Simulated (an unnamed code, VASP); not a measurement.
## CaB6 in VASP and in the unnamed code

```xyz
7
Lattice="4.1367 0.0000 0.0000 0.0000 4.1367 0.0000 0.0000 0.0000 4.1367" Properties=species:S:1:pos:R:3 pbc="T T T"
Ca    2.0683    2.0683    2.0683
B     0.0000    0.0000    1.2331
B     0.0000    0.0000    2.9036
B     1.2331    0.0000    0.0000
B     2.9036    0.0000    0.0000
B     0.0000    1.2331    0.0000
B     0.0000    2.9036    0.0000
```

Alike in both runs: functional r2SCAN; k mesh 8 × 8 × 8; occupations gaussian, width 0.01 eV; no spin polarisation.

The unnamed code relaxed the structure, and its values are those at the end. VASP's run is a single point on that final structure, the one shown.

```csv
,VASP,unnamed code
version,VASP 6.6.1,unnamed code
potentials or method,"VASP PAW PBE potentials, release 64 (Ca_sv, B)","scalar-relativistic, plane waves, PAW"
plane-wave cutoff (eV),520,500
valence electrons in the cell,28,28
```

```tsv
	VASP	unnamed code	unnamed code less VASP
gap on the k mesh at the Fermi level (eV)	0.07	0.07	0.000
least direct gap on the mesh (eV)	0.07	0.07	+0.004
pressure (GPa)	0.3	0.0	-0.28
rms of the force components (eV/Å)	0.014	0.000	-0.0138
```

VASP's potentials were made for PBE, not for r2SCAN. The functional is the same, so the differences come from potentials, cutoffs and numerics.

Time and hardware:

|  | VASP | unnamed code |
| --- | --- | --- |
| wall time | not given | 15 s |
| run on | 1 core | 4 threads |
| processor | Intel Xeon 8259CL | Intel Xeon at 2.5 GHz (Skylake/Cascade Lake) |
| launch command | `mpirun -np 1 vasp_std > vasp.out` | `dft run input.yaml --threads 4 --pin off --max-ram 10240MiB --backend cpu --events-out ev --progress --plain --runs-dir out` |

Each time is that of a single run on a host shared with other jobs, which can slow it. The unnamed code's time covers its whole relaxation, of 3 steps. The unnamed code was a development build. These times show the scale of the cost.
